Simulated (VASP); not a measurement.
Input of a VASP 6.6.1 run:

Contents of POSCAR:

```
Ga15N15F
1.0
    6.4372426918      0.0000000000      0.0000000000
   -3.2186213459      5.5748157015      0.0000000000
    0.0000000000      0.0000000000     10.4870679887
Ga F N
15 1 15
Direct
    0.3382859515      0.1668202149      0.2312480426
    0.1456932991      0.3423865315      0.5073442882
    0.3449233858      0.1713366909      0.7477457431
    0.1666125936      0.3351356161      0.9980084130
    0.3356664378      0.6654741806      0.2476977431
    0.1510417234      0.8117418711      0.5069858309
    0.3356583219      0.6663166040      0.7534617805
    0.1669836827      0.8351662285      0.9978321710
    0.8343512601      0.1597631663      0.2489988339
    0.8352361013      0.1650886968      0.7496072741
    0.6716822403      0.3374985146      0.9976378183
    0.8350443815      0.6697639665      0.2490686078
    0.6487512990      0.8246842889      0.5091407716
    0.8359595239      0.6665964584      0.7501004423
    0.6654912831      0.8339194360      0.9984841484
    0.3250191563      0.1647778294      0.4341937260
    0.1689604014      0.3326855884      0.1887424926
    0.3361945207      0.1702573965      0.9398024439
    0.1706557778      0.3326888073      0.6891148424
    0.3263689800      0.6631175450      0.4380018377
    0.1686870235      0.8317727048      0.1891339820
    0.3321569000      0.6673555744      0.9394971751
    0.1717574673      0.8368962041      0.6896803697
    0.8443402662      0.1341005706      0.4330976216
    0.6742299023      0.3354709265      0.1915733450
    0.8343962067      0.1671723335      0.9393175189
    0.6767103368      0.3371794295      0.6984425097
    0.8499495611      0.7188307202      0.4321105104
    0.6648456046      0.8301403910      0.1858610350
    0.8352014570      0.6699736141      0.9398369183
    0.6661655242      0.8313229573      0.6928019251
```

INCAR.step1

```
SYSTEM = Ga15N15F
ALGO = Normal ; EDIFF = 1E-4
ENCUT = 520 ; GGA = PE
ISMEAR = -1 ; LASPH = .TRUE.
LCHARG = .FALSE. ; LREAL = Auto
LWAVE = .TRUE. ; NBANDS = 160
NELECT = 276.0 ; NELM = 60
PREC = Accurate ; SIGMA = 0.01
```

File INCAR.step2:

```
SYSTEM = Ga15N15F
ALGO = Normal ; EDIFF = 1E-6
ENCUT = 520 ; ISIF = 2
ISMEAR = -1 ; ISTART = 1
LASPH = .TRUE. ; LCHARG = .TRUE.
LELF = .TRUE. ; LMIXTAU = .TRUE.
LREAL = Auto ; LVHAR = .TRUE.
LWAVE = .FALSE. ; METAGGA = R2SCAN
NBANDS = 160 ; NELECT = 276.0
NELM = 60 ; PREC = Accurate
SIGMA = 0.01
```

KPOINTS

```
Automatic mesh
0
Gamma
  1 1 1
  0.25 0.25 0.25
```

Potentials or basis: VASP PAW PBE potentials, release 64 (Ga_d, F, N).

Launch:

```sh
$ cat potpaw_PBE.64/Ga_d/POTCAR potpaw_PBE.64/F/POTCAR potpaw_PBE.64/N/POTCAR > POTCAR
$ cp INCAR.step1 INCAR
$ mpirun -np 1 vasp_std > vasp.out
$ cp INCAR.step2 INCAR
$ mpirun -np 1 vasp_std > vasp.out
```

Problem. Estimate the largest force.

Solution. 0.287 eV/Å.

Forces on the atoms (eV/Å):
```
Ga  -0.037  0.041  0.011
Ga   0.070 -0.046  0.024
Ga  -0.094  0.024  0.006
Ga   0.020 -0.029 -0.032
Ga  -0.048  0.030 -0.050
Ga   0.044 -0.037  0.012
Ga  -0.055  0.031 -0.002
Ga   0.095 -0.050 -0.002
Ga  -0.037  0.018 -0.024
Ga  -0.058  0.037  0.073
Ga   0.063 -0.053 -0.009
Ga  -0.105  0.060 -0.005
Ga   0.105 -0.001 -0.022
Ga  -0.079  0.074  0.002
Ga   0.048 -0.006 -0.001
F   -0.171 -0.141 -0.008
N   -0.023 -0.004  0.057
N    0.059 -0.055 -0.038
N    0.024  0.010 -0.009
N   -0.117  0.056  0.028
N    0.030  0.081 -0.052
N    0.001  0.001 -0.029
N    0.009 -0.022 -0.108
N    0.252 -0.136 -0.027
N   -0.043 -0.056 -0.015
N    0.023  0.012  0.047
N    0.036 -0.030  0.149
N   -0.012  0.174  0.042
N   -0.008  0.026  0.028
N    0.004 -0.013 -0.037
N    0.005  0.005 -0.008
```

Caveat: the k points lie up to 0.56 Å⁻¹ apart; the cell carries a net charge on a neutralising background, which shifts energy and pressure; the PAW data sets were made with another functional, which shifts forces and pressure a little.

Cost: the r2SCAN single point behind this (31 atoms in its input) took 19 min of wall time on one MPI rank of Intel Xeon 6975P-C (Granite Rapids). The host was shared with other jobs.
